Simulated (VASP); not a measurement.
A run of VASP 6.6.1 is set up as follows.

The input INCAR:

```
PREC = Accurate
ENCUT = 690
EDIFF = 1E-6
ISMEAR = -1
SIGMA = 0.05
LREAL = F
LASPH = T
NELM = 200
ALGO = Normal
ISIF = 2
LWAVE = F
LCHARG = F
ISPIN = 2
MAGMOM = 2 2 2 2
LORBIT = 11
LMAXMIX = 4
GGA = RP
IVDW = 12
NBANDS = 46
GGA_COMPAT = F
```

The input KPOINTS:

```
Automatic mesh
0
Gamma
  12 12 4
```

File POSCAR:

```
Co
1.0
    2.4371717178      0.0000000000      0.0000000000
   -1.2185858589      2.1106526210      0.0000000000
    0.0000000000      0.0000000000      7.9789199430
Co
4
Direct
    0.6666666667      0.3333333333      0.7500000000
    0.0000000000      0.0000000000      0.5000000000
    0.3333333333      0.6666666667      0.2500000000
    0.0000000000      0.0000000000      0.0000000000
```

Potentials or basis: VASP PAW PBE potentials, release 64 (Co_sv).

Launch:

```sh
$ cat potpaw_PBE.64/Co_sv/POTCAR > POTCAR
$ mpirun -np 1 vasp_std > vasp.out
```

Question: Estimate the pressure.

Answer: -13.6 GPa.

Question: Estimate the dispersion energy per atom.

Answer: -2.233 eV.

Question: What does it give for the site moments?

Answer: Co +1.70, +1.68 (each value once) μB.

Stress tensor (GPa, compression positive):
```
-12.20   0.00   0.00
  0.00 -12.20   0.00
  0.00   0.00 -16.53
```

Caveat: the cell stands under tension; the dispersion term is far too large for a dense solid, which distorts pressure and volume; the PAW data sets were made with another functional, which shifts forces and pressure a little.

Time and hardware: the RPBE+D3(BJ) single point behind this (4 atoms in its input) took 5.1 min of wall time on one MPI rank of AMD EPYC 9R45 (Zen 5). The host was shared with other jobs, which can slow a run.
